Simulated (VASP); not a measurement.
As: single point with PBE+D4

As, a sheet with vacuum:

```xyz
2
Lattice="3.6000 0.0000 0.0000 -1.8000 3.1177 0.0000 0.0000 0.0000 15.4000" Properties=species:S:1:pos:R:3 pbc="T T T"
As    0.0000    2.0785    7.0000
As    1.8000    1.0392    8.4000
```

* Program: VASP 6.6.1
* Task: single point
* Functional: PBE
* Dispersion: D4
* Potentials or basis: VASP PAW PBE potentials, release 64 (As)
* Cutoff: 400 eV
* k mesh: 12 × 12 × 1
* Occupations: gaussian, width 0.03 eV
* Spin: no spin polarisation
* Dipole correction: yes
* Further INCAR settings: ALGO = Normal; EDIFF = 1e-06; NBANDS = 12; NELMDL = -8

* Largest force: 0.057 eV/Å
* Band gap on the k mesh: 1.59 eV (least direct gap 1.95 eV)
* Dispersion energy per atom: -0.243 eV

Forces in eV/Å, atoms in the order of the input:
```
As   0.000  0.000  0.057
As   0.000  0.000 -0.057
```

Levels at points of the mesh, in eV from the valence-band top:
```
           k point  band 3  band 4  band 5  band 6  band 7  band 8
(0.00, 0.00, 0.00)   -0.59    0.00    0.00    1.95    3.49    3.49
(0.50, 0.00, 0.00)   -3.43   -1.88   -1.60    1.96    3.10    4.49
```

It took 24 s on 1 thread of Intel Xeon 8481C, with other jobs on the host, peak memory 0.23 GiB.
